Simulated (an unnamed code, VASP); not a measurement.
## B4Pb: VASP beside the unnamed code

```xyz
5
Lattice="3.1694 0.0000 0.0000 0.0000 3.2149 0.0000 0.0000 0.0000 7.3906" Properties=species:S:1:pos:R:3 pbc="T T T"
B     0.7920    1.6075    2.7290
B     2.3774    1.6075    2.7290
B     0.7920    1.6075    4.6616
B     2.3774    1.6075    4.6616
Pb    1.5847    1.6075    0.0000
```

Alike in both runs: functional PBE; k mesh 6 × 6 × 4; occupations gaussian, width 0.1 eV; no spin polarisation.

The unnamed code relaxed the structure, and its values are those at the end. VASP's run is a single point on that final structure, the one shown.

```csv
,VASP,unnamed code
version,VASP 6.6.1,unnamed code
potentials or method,"VASP PAW PBE potentials, release 64 (B, Pb_d)","scalar-relativistic, plane waves, PAW"
plane-wave cutoff (eV),520,420
valence electrons in the cell,26,26
```

```tsv
	VASP	unnamed code	unnamed code less VASP
gap on the k mesh at the Fermi level (eV)	none	none	-
pressure (GPa)	0.1	0.1	+0.06
rms of the force components (eV/Å)	0.010	0.011	+0.0013
```

A gap of «none» marks a metal or a gap that the smearing closes. With one functional, cell and mesh, what is left measures potentials, basis and numerics.

Spin-orbit coupling is off throughout.

Time and hardware:

- unnamed code: 20 s of wall time on 1 thread of an AMD EPYC 9R45 (Zen 5), started by `dft run input.yaml --threads 1 --pin off --max-ram 2560MiB --backend cpu --events-out ev --progress --plain --runs-dir out`.

Each run was timed once on a host shared with other jobs, which can slow it. The unnamed code's time covers its whole relaxation, of 17 steps. The unnamed code was a development build.
